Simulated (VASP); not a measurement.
Input of a VASP 6.6.1 run:

File INCAR:

```
PREC     = Accurate       # precision mode
ENCUT    = 500            # plane-wave cutoff, eV
EDIFF    = 1E-6           # SCF threshold, eV
ISMEAR   = 0              # smearing method
SIGMA    = 0.1            # smearing width, eV
LREAL    = F              # projectors in reciprocal space
LASPH    = T              # aspherical terms in the spheres
NELM     = 120            # most SCF steps
ALGO     = Normal         # electronic algorithm
ISIF     = 2              # what is computed and relaxed
LWAVE    = F              # write WAVECAR
LCHARG   = T              # write CHGCAR
GGA      = PE             # functional
LELF     = T              # ELF
LVHAR    = T            
NBANDS   = 19             # bands
GGA_COMPAT= F
```

File KPOINTS:

```
regular mesh
0
Gamma
  12 12 12
```

The input POSCAR:

```
NaP3
1.0
    0.0000000000      3.2274410477      3.2274410477
    3.2274410477      0.0000000000      3.2274410477
    3.2274410477      3.2274410477      0.0000000000
Na P
1 3
Direct
    0.0000000000      0.0000000000      0.0000000000
    0.5000000000      0.5000000000      0.5000000000
    0.2500000000      0.2500000000      0.2500000000
    0.7500000000      0.7500000000      0.7500000000
```

Potentials or basis: VASP PAW PBE potentials, release 64 (Na_pv, P).

Command:

```console
$ cat potpaw_PBE.64/Na_pv/POTCAR potpaw_PBE.64/P/POTCAR > POTCAR
$ mpirun -np 1 vasp_std > vasp.out
```

Question: Predict the pressure.

Answer: 0.0 GPa.

Question: Predict the band gap on the k mesh.

Answer: Zero (bands 11 and 12 overlap by 4.01 eV).

Cost: the PBE single point behind this (4 atoms in its input) took 1.8 min of wall time on one MPI rank of Intel Xeon (Emerald Rapids). The host was shared with other jobs, which can slow a run.
